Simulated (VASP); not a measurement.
# Rh in VASP: notebook, part 2 of 2

VASP 6.6.1. The steps go on from the part before.

## Step 3: Electric field gradients, LDA (zz strain of +2 %)

Contents of INCAR:

```
SYSTEM = Rh
ALGO = Normal
EDIFF = 1E-8
ENCUT = 400
GGA = CA
GGA_COMPAT = .False.
ISIF = 2
ISMEAR = -1
LASPH = .True.
LCHARG = .False.
LEFG = .True.
LREAL = .False.
LWAVE = .False.
NBANDS = 14
NELM = 120
PREC = Accurate
SIGMA = 0.03
```

Contents of KPOINTS:

```
k-points
0
Gamma
  16 16 16
  0 0 0
```

Contents of POSCAR:

```
Rh
1.0
    0.0000000000      1.9015500000      1.9395810000
    1.9015500000      0.0000000000      1.9395810000
    1.9015500000      1.9015500000      0.0000000000
Rh
1
Direct
    0.0000000000      0.0000000000      0.0000000000
```

Potentials or basis: VASP PAW LDA potentials, release 64 (Rh_pv).

On the command line:

```console
$ cat potpaw_LDA.64/Rh_pv/POTCAR > POTCAR
$ mpirun -np 1 vasp_std > vasp.out
```

OUTCAR:

```text
SYSTEM = Rh
   EDIFF = 1E-8
   ENCUT = 400
   GGA = CA
   ISIF = 2
   ISMEAR = -1
   LASPH = .True.
   LREAL = .False.
   NELM = 120
   PREC = Accurate

 ion  position               nearest neighbor table
   1  0.000  0.000  0.000-

  LATTYP: Found a body centered tetragonal cell.
 ALAT       =     2.6891977995
 C/A-ratio  =     1.4424978336

  Lattice vectors:

 A1 = (  -1.9015500000,   0.0000000000,   1.9395810000)
 A2 = (   1.9015500000,   0.0000000000,   1.9395810000)
 A3 = (   0.0000000000,   1.9015500000,  -1.9395810000)

Analysis of symmetry for initial positions (statically):
=====================================================================
 Subroutine PRICEL returns:
 Original cell was already a primitive cell.

 Routine SETGRP: Setting up the symmetry group for a
 body centered tetragonal supercell.

 Subroutine GETGRP returns: Found 16 space group operations
 (whereof 16 operations were pure point group operations)
 out of a pool of 16 trial point group operations.

The static configuration has the point symmetry D_4h.

Analysis of symmetry for dynamics (positions and initial velocities):
=====================================================================
 Subroutine PRICEL returns:
 Original cell was already a primitive cell.

 Routine SETGRP: Setting up the symmetry group for a
 body centered tetragonal supercell.

 Subroutine GETGRP returns: Found 16 space group operations
 (whereof 16 operations were pure point group operations)
 out of a pool of 16 trial point group operations.

The dynamic configuration has the point symmetry D_4h.

 Subroutine INISYM returns: Found 16 space group operations
 (whereof 16 operations are pure point group operations),
 and found     1 'primitive' translations

----------------------------------------------------------------------------------------

                                     Primitive cell

  volume of cell :      14.0266

  direct lattice vectors                    reciprocal lattice vectors
     0.000000000  1.901550000  1.939581000    -0.262943388  0.262943388  0.257787636
     1.901550000  0.000000000  1.939581000     0.262943388 -0.262943388  0.257787636
     1.901550000  1.901550000  0.000000000     0.262943388  0.262943388 -0.257787636

  length of vectors
     2.716222903  2.716222903  2.689197800     0.452474216  0.452474216  0.452474216

  position of ions in fractional coordinates (direct lattice)
     0.000000000  0.000000000  0.000000000

  ion indices of the primitive-cell ions
   primitive index   ion index
                 1           1

----------------------------------------------------------------------------------------

 KPOINTS: k-points

Automatic generation of k-mesh.
 Grid dimensions read from file:
 generate k-points for:   16   16   16

 Generating k-lattice:

  Cartesian coordinates                     Fractional coordinates (reciprocal lattice)
[... 73 lines left out ...]
   EMIN   =  10.00;   EMAX   =-10.00  energy-range for DOS
   EFERMI =   0.00;   METHOD = LEGACY
   ISMEAR =    -1;   SIGMA  =   0.03  broadening in eV -4-tet -1-fermi 0-gaus
   EFERMI_NEDOS =   21; number of points for ismear=-14 and -15
   IALGO  =     38    algorithm
   IMIX   =      4    mixing-type and parameters
     AMIX     =   0.40;   BMIX     =  1.00
     AMIX_MAG =   1.60;   BMIX_MAG =  1.00
  volume/ion in A,a.u.               =      14.03        94.66
  Fermi-wavevector in a.u.,A,eV,Ry     =   1.674123  3.163634 38.132897  2.802689
  Thomas-Fermi vector in A             =   2.758974
   LORBIT       =      0    0 simple, 1 ext, 2 COOP (PROOUT), +10 PAW based schemes
   GGA     = CA    functional components
   LHFCALC =     F    Hartree Fock is set to
   AEXX    =    0.0000 exact exchange contribution
   IVDW    =     0    specifies the selected vdW correction
   LEPSILON=     F    determine dielectric tensor
   LRPA    =     F    only Hartree local field effects (RPA)
 non-spin polarized calculation
  energy-cutoff  :      400.00
  volume of cell :       14.03
 maximum number of plane-waves:       269
 NGX is ok and might be reduce to    18

 number of electron      15.0000002 magnetization

 Free energy of the ion-electron system (eV)
  ---------------------------------------------------
  ext. energy  EPLUGINS =         0.00000000
  ---------------------------------------------------
  free energy    TOTEN  =        -8.64277824 eV

  energy without entropy =       -8.63818119  energy(sigma->0) =       -8.64047971

 E-fermi :  11.3311     XC(G=0): -14.2246

 val. band max:       11.3254679637   @ k =  -0.3750  -0.0000   0.2500
 cond. band min:      11.3326667317   @ k =   0.3125   0.1875   0.0000
 fundamental gap:      0.0071987680
 Fermi energy:        11.3310867813

 k-point     1 :       0.0000    0.0000    0.0000
  band No.  band energies     occupation
      1     -34.7906      2.00000
      2     -34.7826      2.00000
      3     -34.7826      2.00000
      4       3.4574      2.00000
      5       8.1881      2.00000
      6       8.4014      2.00000
      7       8.4014      2.00000
      8      10.2605      2.00000
      9      10.5152      2.00000
     10      27.3137      0.00000
     11      31.7675      0.00000
     12      32.2146      0.00000
     13      32.7923      0.00000
     14      32.7923      0.00000
[... 377 lines left out ...]
      1     -34.8520      2.00000
      2     -34.8105      2.00000
      3     -34.7872      2.00000
      4       3.8677      2.00000
      5       8.1894      2.00000
      6       8.3887      2.00000
      7       8.5434      2.00000
      8      10.3023      2.00000
      9      10.3211      2.00000
     10      27.8764      0.00000
     11      31.0269      0.00000
     12      31.7700      0.00000
     13      32.2843      0.00000
     14      33.6589      0.00000

 [... further k-points ...]

------------------------ aborting loop because EDIFF is reached ----------------------------------------

  FORCE on cell =-STRESS in cart. coord.  units (eV):
  Direction    XX          YY          ZZ          XY          YZ          ZX
  --------------------------------------------------------------------------------------
  -------------------------------------------------------------------------------------
  Total       -1.3118427     -1.3118427     -1.7019948      0.0000000      0.0000000     -0.0000000
  in kB     -149.8438544   -149.8438544   -194.4085685      0.0000000      0.0000000     -0.0000000
  external PRESSURE =    -164.6987591 kB  Pullay stress =       0.0000000 kB

 VOLUME and BASIS-vectors are now :
 -----------------------------------------------------------------------------
  energy-cutoff  :      400.00
  volume of cell :       14.03
      direct lattice vectors                 reciprocal lattice vectors
     0.000000000  1.901550000  1.939581000    -0.262943388  0.262943388  0.257787636
     1.901550000  0.000000000  1.939581000     0.262943388 -0.262943388  0.257787636
     1.901550000  1.901550000  0.000000000     0.262943388  0.262943388 -0.257787636

 POSITION                                       TOTAL-FORCE (eV/Angst)
 -----------------------------------------------------------------------------------
      0.00000      0.00000      0.00000         0.000000     -0.000000      0.000000
 -----------------------------------------------------------------------------------
    total drift:                                0.000000     -0.000000     -0.000000

  FREE ENERGIE OF THE ION-ELECTRON SYSTEM (eV)
  ---------------------------------------------------
  free  energy   TOTEN  =        -8.6427782371 eV

  energy  without entropy=       -8.6381811854  energy(sigma->0) =       -8.64047971

 Electric field gradients (V/A^2)
---------------------------------------------------------------------
 ion       V_xx      V_yy      V_zz      V_xy      V_xz      V_yz
---------------------------------------------------------------------
   1      -0.732    -0.732     1.464     0.002     0.000     0.000
---------------------------------------------------------------------

 Electric field gradients after diagonalization (V/A^2)
 (convention: |V_zz| > |V_xx| > |V_yy|)
----------------------------------------------------------------------
 ion       V_xx      V_yy      V_zz     asymmetry (V_yy - V_xx)/ V_zz
----------------------------------------------------------------------
   1      -0.734    -0.730     1.464       0.003
----------------------------------------------------------------------

           NMR quadrupolar parameters

 Cq : quadrupolar parameter    Cq=e*Q*V_zz/h
 eta: asymmetry parameters     (V_yy - V_xx)/ V_zz
 Q  : nuclear electric quadrupole moment in mb (millibarn)
----------------------------------------------------------------------
 ion       Cq(MHz)       eta       Q (mb)
----------------------------------------------------------------------
   1       0.004       0.003       1.000
----------------------------------------------------------------------
```

stdout:

```text
POSCAR found type information on POSCAR Rh
 POSCAR found :  1 types and       1 ions
 scaLAPACK will be used
 LDA part: xc-table for (Slater(with rela. corr.)+CA(PZ))
 , standard interpolation
 POSCAR, INCAR and KPOINTS ok, starting setup
 FFT: planning ... GRIDC
 FFT: planning ... GRID_SOFT
 FFT: planning ... GRID
 WAVECAR not read
 entering main loop
ion   1
```

Run time: 75 s. Hardware: 1 thread of Intel Xeon 8481C, shared host; peak memory 0.15 GiB.

What came out:

| Property | Result |
| --- | --- |
| Free energy | -8.6428 eV |
| Pressure | -16.5 GPa |
| Band gap on the k mesh | zero (an odd number of electrons rules out a gap without spin polarisation) |
| Largest electric field gradient by atom | Rh +1.5 V/Å² |

Stress tensor (GPa, compression positive):
```
-14.98   0.00   0.00
  0.00 -14.98   0.00
  0.00   0.00 -19.44
```

Levels at points of the mesh, in eV from the Fermi level:
```
           k point  band 4  band 5  band 6  band 7  band 8  band 9  band 10  band 11
(0.00, 0.00, 0.00)   -7.87   -3.14   -2.93   -2.93   -1.07   -0.82    15.98    20.44
(0.50, 0.00, 0.00)   -5.99   -3.17   -2.95    0.52    0.62    0.73     8.39    15.47
(0.50, 0.50, 0.00)   -6.14   -5.79    0.57    0.96    0.96    2.92    11.63    13.34
(0.50, 0.00, 0.50)   -6.14   -5.80    0.55    0.88    1.07    3.33    12.18    12.89
```

Electric field gradients, principal values (V/Å²):
| atom | least | middle | greatest (by size) |
| --- | --- | --- | --- |
| 1 Rh | -0.730 | -0.734 | 1.464 |

Caveat: the cell differs from its parent crystal (zz strain of +2 %); the cell stands under tension; without QUAD_EFG the Cq values of the log hold for a quadrupole moment of 1 mb, not for the nuclei.

## Step 4: Electric field gradients, LDA (equal xx and yy strain of -1 %)

Contents of INCAR:

```
PREC = Accurate ; ENCUT = 400
EDIFF = 1E-8 ; ISMEAR = -1
SIGMA = 0.03 ; LREAL = False
LASPH = True ; NELM = 120
ALGO = Normal ; ISIF = 2
LWAVE = False ; LCHARG = False
LEFG = True ; NBANDS = 14
GGA_COMPAT = False
```

Contents of KPOINTS:

```
Automatic mesh
0
Gamma
  16 16 16
```

Contents of POSCAR:

```
Rh
1.0
    0.0000000000      1.8825345000      1.9015500000
    1.8825345000      0.0000000000      1.9015500000
    1.8825345000      1.8825345000      0.0000000000
Rh
1
Direct
    0.0000000000      0.0000000000      0.0000000000
```

Potentials or basis: VASP PAW LDA potentials, release 64 (Rh_pv).

On the command line:

```console
$ cat potpaw_LDA.64/Rh_pv/POTCAR > POTCAR
$ mpirun -np 1 vasp_std > vasp.out
```

OUTCAR:

```text
PREC = Accurate
   ENCUT = 400
   EDIFF = 1E-8
   ISMEAR = -1
   LREAL = False
   LASPH = True
   NELM = 120
   ISIF = 2

 ion  position               nearest neighbor table
   1  0.000  0.000  0.000-

  LATTYP: Found a body centered tetragonal cell.
 ALAT       =     2.6623058215
 C/A-ratio  =     1.4284985479

  Lattice vectors:

 A1 = (  -1.8825345000,   0.0000000000,   1.9015500000)
[... 614 lines left out ...]
 -----------------------------------------------------------------------------------
    total drift:                                0.000000     -0.000000     -0.000000

  FREE ENERGIE OF THE ION-ELECTRON SYSTEM (eV)
  ---------------------------------------------------
  free  energy   TOTEN  =        -8.6795066206 eV

  energy  without entropy=       -8.6751255251  energy(sigma->0) =       -8.67731607

 Electric field gradients (V/A^2)
---------------------------------------------------------------------
 ion       V_xx      V_yy      V_zz      V_xy      V_xz      V_yz
---------------------------------------------------------------------
   1      -0.433    -0.433     0.866     0.001     0.001     0.001
---------------------------------------------------------------------

 Electric field gradients after diagonalization (V/A^2)
 (convention: |V_zz| > |V_xx| > |V_yy|)
----------------------------------------------------------------------
 ion       V_xx      V_yy      V_zz     asymmetry (V_yy - V_xx)/ V_zz
----------------------------------------------------------------------
   1      -0.434    -0.432     0.866       0.003
----------------------------------------------------------------------

           NMR quadrupolar parameters

 Cq : quadrupolar parameter    Cq=e*Q*V_zz/h
 eta: asymmetry parameters     (V_yy - V_xx)/ V_zz
 Q  : nuclear electric quadrupole moment in mb (millibarn)
----------------------------------------------------------------------
 ion       Cq(MHz)       eta       Q (mb)
----------------------------------------------------------------------
   1       0.002       0.003       1.000
----------------------------------------------------------------------
```

OSZICAR:

```text
N       E                     dE             d eps       ncg     rms          rms(c)
DAV:   1     0.998502400727E+02    0.99850E+02   -0.75070E+03  9914   0.952E+02
DAV:   2    -0.791521309160E+01   -0.10777E+03   -0.10305E+03 11128   0.302E+02
DAV:   3    -0.924272524655E+01   -0.13275E+01   -0.13257E+01 11710   0.372E+01
DAV:   4    -0.924750734183E+01   -0.47821E-02   -0.47820E-02 11122   0.229E+00
DAV:   5    -0.924754380461E+01   -0.36463E-04   -0.36463E-04 11302   0.176E-01    0.111E+01
DAV:   6    -0.870628633203E+01    0.54126E+00   -0.90631E-01 10276   0.130E+01    0.373E+00
DAV:   7    -0.868476973454E+01    0.21517E-01   -0.15531E-02 11074   0.146E+00    0.176E+00
DAV:   8    -0.867969501756E+01    0.50747E-02   -0.51772E-03 10306   0.100E+00    0.208E-01
DAV:   9    -0.867950062369E+01    0.19439E-03   -0.26109E-04 10354   0.227E-01    0.455E-02
DAV:  10    -0.867950679271E+01   -0.61690E-05   -0.30617E-06 10870   0.200E-02    0.543E-03
DAV:  11    -0.867950661893E+01    0.17379E-06   -0.53312E-07 11308   0.101E-02    0.400E-04
DAV:  12    -0.867950662064E+01   -0.17149E-08   -0.67478E-09  6830   0.107E-03
   1 F= -.86795066E+01 E0= -.86773161E+01  d E =-.438110E-02
```

Run time: 40 s. Hardware: 1 thread of Intel Xeon 8481C, shared host; peak memory 0.15 GiB.

Results:

- Free energy: -8.6795 eV
- Pressure: -6.1 GPa
- Band gap on the k mesh: zero (an odd number of electrons rules out a gap without spin polarisation)
- Largest electric field gradient by atom: Rh +0.9 V/Å²

Stress tensor (GPa, compression positive):
```
-5.26  0.00  0.00
 0.00 -5.26  0.00
 0.00  0.00 -7.81
```

Levels at points of the mesh, in eV from the Fermi level:
```tsv
k point	band 5	band 6	band 7	band 8	band 9	band 10
(0.00, 0.00, 0.00)	-3.27	-3.16	-3.16	-1.07	-0.93	15.94
(0.50, 0.00, 0.00)	-3.32	-3.21	0.59	0.64	0.68	8.80
(0.50, 0.50, 0.00)	-6.15	0.61	1.04	1.04	3.09	12.32
(0.50, 0.00, 0.50)	-6.16	0.60	0.99	1.09	3.31	12.60
```

Electric field gradients, principal values (V/Å²):
```tsv
atom	least	middle	greatest (by size)
1 Rh	-0.432	-0.434	0.866
```

Caveat: the cell differs from its parent crystal (equal xx and yy strain of -1 %); the cell stands under tension; without QUAD_EFG the Cq values of the log hold for a quadrupole moment of 1 mb, not for the nuclei.

## Step 5: The runs side by side

```tsv
cell	gap on the mesh (eV)	pressure (GPa)
a = 2.716 Å, angles 58.7°, 1 atom	none	-11.2
a = 2.716, b = 2.716, c = 2.689 Å, angles 60.3, 60.3, 59.3°, 1 atom	none	-16.5
a = 2.676, b = 2.676, c = 2.662 Å, angles 60.2, 60.2, 59.7°, 1 atom	none	-6.1
```

Alike in all rows: task electric field gradients; level LDA; potentials or basis VASP PAW LDA potentials, release 64 (Rh_pv); no spin polarisation; k mesh 16 × 16 × 16; cutoff (eV) 400; smearing fermi-dirac 0.03 eV.

Caveats: the cell stands under tension.

Total energies depend on the potentials used, so only differences within one code and one set of settings carry meaning.
